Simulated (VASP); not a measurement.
Wanted: the native input for a VASP 6.6.1 run.

```
Task                   : single point
Functional             : PBE
Potentials or basis    : VASP PAW PBE potentials, release 64 (Sc_sv, N, F)
Cutoff                 : 600 eV
k mesh                 : 4 × 4 × 2
Occupations            : gaussian, width 0.15 eV
Spin                   : no spin polarisation
Dipole correction      : no
Further INCAR settings : ALGO = Normal; EDIFF = 1e-06; NBANDS = 33
```

The structure of Sc2NF3 lies in POSCAR:

```
Sc2NF3
1.0
    3.0216222265      0.0000000000      0.0000000000
    0.0000000000      3.0216222265      0.0000000000
    0.0000000000      0.0000000000      7.0387965639
Sc N F
2 1 3
Direct
    0.0000000000      0.0000000000      1.0405018708
    0.5000000000      0.5000000000      0.4722075744
    0.5000000000      0.5000000000      0.1633837534
    0.0000000000      0.0000000000      0.6447724476
    0.0000000000      0.0000000000      0.3505004277
    0.5000000000      0.5000000000      0.8286358962
```

The cell was generated, and may not be a known phase.

The input as run:

INCAR

```
PREC = Accurate ; ENCUT = 600
EDIFF = 1E-6 ; ISMEAR = 0
SIGMA = 0.15 ; LREAL = False
LASPH = True ; NELM = 120
ALGO = Normal ; ISIF = 2
LWAVE = False ; LCHARG = False
GGA = PE ; NBANDS = 33
GGA_COMPAT = False
```

KPOINTS

```
regular mesh
0
Gamma
  4 4 2
```

Potentials or basis: VASP PAW PBE potentials, release 64 (Sc_sv, N, F).

The run is started by

```sh
$ cat potpaw_PBE.64/Sc_sv/POTCAR potpaw_PBE.64/N/POTCAR potpaw_PBE.64/F/POTCAR > POTCAR
$ mpirun -np 1 vasp_std > vasp.out
```

Results of the run:

```
Pressure               : -0.4 GPa
Largest force          : 0.056 eV/Å
Band gap on the k mesh : zero (bands 24 and 25 overlap by 0.01 eV)
```

Caveat: the k points lie up to 0.52 Å⁻¹ apart; semilocal functionals underestimate gaps, and a narrow one can read as zero.

Wall time 41 s on 1 thread of Intel Xeon 8481C (shared host), peak memory 0.19 GiB.
